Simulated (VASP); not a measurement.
Input of a VASP 6.6.1 run:

Contents of INCAR:

```
SYSTEM = Au
ALGO = Normal
EDIFF = 1E-6
ENCUT = 500
GGA = PS
GGA_COMPAT = .FALSE.
ISIF = 2
ISMEAR = 1
IVDW = 12
LASPH = .TRUE.
LCHARG = .FALSE.
LREAL = .FALSE.
LWAVE = .FALSE.
NBANDS = 12
NELM = 120
PREC = Accurate
SIGMA = 0.02
```

File KPOINTS:

```
k-points
0
G
  4 4 4
  0 0 0
```

File POSCAR:

```
Au
1.0
    5.4725400000      0.0000000000      0.0000000000
    0.0000000000      5.4725400000      0.0000000000
    0.0000000000      0.0000000000      5.4725400000
Au
1
Direct
    0.0000000000      0.0000000000      0.0000000000
```

Potentials or basis: VASP PAW PBE potentials, release 64 (Au).

Command:

```bash
$ cat potpaw_PBE.64/Au/POTCAR > POTCAR
$ mpirun -np 1 vasp_std > vasp.out
```

**Question.** What does it give for the dispersion energy per atom?

**Answer.** -0.056 eV.

**Question.** What does it give for the band gap on the k mesh?

**Answer.** Zero (an odd number of electrons rules out a gap without spin polarisation).

**Question.** Estimate the pressure.

**Answer.** -0.4 GPa.

Caveat: three body term missing; the PAW data sets were made with another functional, which shifts forces and pressure a little; spin-orbit coupling is left out, which moves the levels of the heavy elements.

Time and hardware: the PBEsol+D3(BJ) single point behind this took 16 s of wall time on one MPI rank of AMD EPYC 7R43 (Zen 3). The host was shared with other jobs.
